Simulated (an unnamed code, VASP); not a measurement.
Two plane-wave programs on NaTe6P

The input POSCAR:

```
NaTe6P
1.0
    0.0000000000      5.0039190000      5.0039190000
    5.0039190000      0.0000000000      5.0039190000
    5.0039190000      5.0039190000      0.0000000000
Na Te P
1 6 1
Direct
    0.5000000000      0.5000000000      0.5000000000
    0.7971000000      0.2029000000      0.2029000000
    0.2029000000      0.7971000000      0.2029000000
    0.2029000000      0.7971000000      0.7971000000
    0.7971000000      0.2029000000      0.7971000000
    0.2029000000      0.2029000000      0.7971000000
    0.7971000000      0.7971000000      0.2029000000
    0.0000000000      0.0000000000      0.0000000000
```

Contents of INCAR.step1:

```
PREC     = Accurate       # precision mode
ENCUT    = 550            # plane-wave cutoff, eV
ISMEAR   = -5             # smearing method
SIGMA    = 0.1            # smearing width, eV
LREAL    = F              # projectors in reciprocal space
LASPH    = T              # aspherical terms in the spheres
NELM     = 120            # most SCF steps
NBANDS   = 34             # bands
GGA      = PE             # functional
ALGO     = Normal         # electronic algorithm
EDIFF    = 1E-5           # SCF threshold, eV
LWAVE    = T              # write WAVECAR
LCHARG   = F              # write CHGCAR
GGA_COMPAT= F
```

INCAR.step2

```
PREC     = Accurate       # precision mode
ENCUT    = 550            # plane-wave cutoff, eV
EDIFF    = 1E-6           # SCF threshold, eV
ISMEAR   = -5             # smearing method
SIGMA    = 0.1            # smearing width, eV
LREAL    = F              # projectors in reciprocal space
LASPH    = T              # aspherical terms in the spheres
NELM     = 120            # most SCF steps
ALGO     = Normal         # electronic algorithm
ISIF     = 2              # what is computed and relaxed
LWAVE    = F              # write WAVECAR
LCHARG   = T              # write CHGCAR
METAGGA  = R2SCAN         # meta-GGA
LMIXTAU  = T            
LELF     = T              # ELF
LVHAR    = T            
NBANDS   = 34             # bands
ISTART   = 1            
GGA_COMPAT= F
```

File KPOINTS:

```
regular mesh
0
Gamma
  3 3 3
```

Input for the unnamed code:

```yaml
crystal:
  lattice:
    - [0.0, 5.003919, 5.003919]
    - [5.003919, 0.0, 5.003919]
    - [5.003919, 5.003919, 0.0]
  atoms:
    - { symbol: Na, position: [0.5, 0.5, 0.5] }
    - { symbol: Te, position: [0.7971, 0.2029, 0.2029] }
    - { symbol: Te, position: [0.2029, 0.7971, 0.2029] }
    - { symbol: Te, position: [0.2029, 0.7971, 0.7971] }
    - { symbol: Te, position: [0.7971, 0.2029, 0.7971] }
    - { symbol: Te, position: [0.2029, 0.2029, 0.7971] }
    - { symbol: Te, position: [0.7971, 0.7971, 0.2029] }
    - { symbol: P, position: [0.0, 0.0, 0.0] }
  symmetry: { tolerance: 0.0003 }
kpoints:
  mp_grid: { grid: [3, 3, 3], shift: [0, 0, 0] }
magnetization:
  spin_polarized: false
scf:
  occupations: { method: tetrahedron }
hamiltonian:
  pseudopotentials: { kind: paw }
  xc: r2scan
basis:
  ecutwfc: 500
output:
  forces: true
  stress: true
  eigenvalues: true
```

Alike in both runs: task single point; functional r2SCAN; k mesh 3 × 3 × 3; occupations tetrahedron; no spin polarisation.

```csv
,VASP,unnamed code
version,VASP 6.6.1,unnamed code
potentials or method,"VASP PAW PBE potentials, release 64 (Na_pv, Te, P), cutoff 550 eV",PAW plane waves
valence electrons in the cell,48,110
```

```tsv
	VASP	unnamed code	unnamed code less VASP
gap on the k mesh at the Fermi level (eV)	0.78	0.77	-0.012
rms of the force components (eV/Å)	7.609	7.490	-0.1191
```

VASP's potentials were made for PBE, not for r2SCAN. Atom by atom the forces differ by 0.119 eV/Å (rms over components). VASP's potentials hold 48 valence electrons a cell and the unnamed code's 110, so a difference there can come from the potentials and not from the codes. The unnamed code's warnings: band table not solved further, tetrahedron derivatives may miss energy slope.

Neither program's run includes spin-orbit coupling.
